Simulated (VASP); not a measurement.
A run of VASP 6.6.1:

The input INCAR:

```
SYSTEM = ZnS
ALGO = Normal ; EDIFF = 1E-7
EDIFFG = -0.002 ; ENCUT = 500
GGA_COMPAT = .FALSE. ; IBRION = 2
ISIF = 3 ; ISMEAR = 0
LASPH = .TRUE. ; LCHARG = .FALSE.
LREAL = .FALSE. ; LWAVE = .FALSE.
NELM = 120 ; NELMIN = 4
NSW = 100 ; PREC = Accurate
SIGMA = 0.02
```

File KPOINTS:

```
k-points
0
G
  10 10 10
  0 0 0
```

Contents of POSCAR:

```
ZnS
1.0
    0.0000000000      2.6850000000      2.6850000000
    2.6850000000      0.0000000000      2.6850000000
    2.6850000000      2.6850000000      0.0000000000
Zn S
1 1
Direct
    0.0000000000      0.0000000000      0.0000000000
    0.2500000000      0.2500000000      0.2500000000
```

Potentials or basis: VASP PAW LDA potentials, release 64 (Zn, S).

Run with:

```sh
$ cat potpaw_LDA.64/Zn/POTCAR potpaw_LDA.64/S/POTCAR > POTCAR
$ mpirun -np 1 vasp_std > vasp.out
```

Hardware: 1 thread of Intel(R) Xeon(R) Processor (Emerald Rapids), with other jobs on the host.

Task: How long does it take, and how much memory?

Result: Run time: 37 s on 1 thread of Intel(R) Xeon(R) Processor (Emerald Rapids) (shared host), peak memory 0.15 GiB. Counts: scf iterations 30, k points 47, ion steps 3.
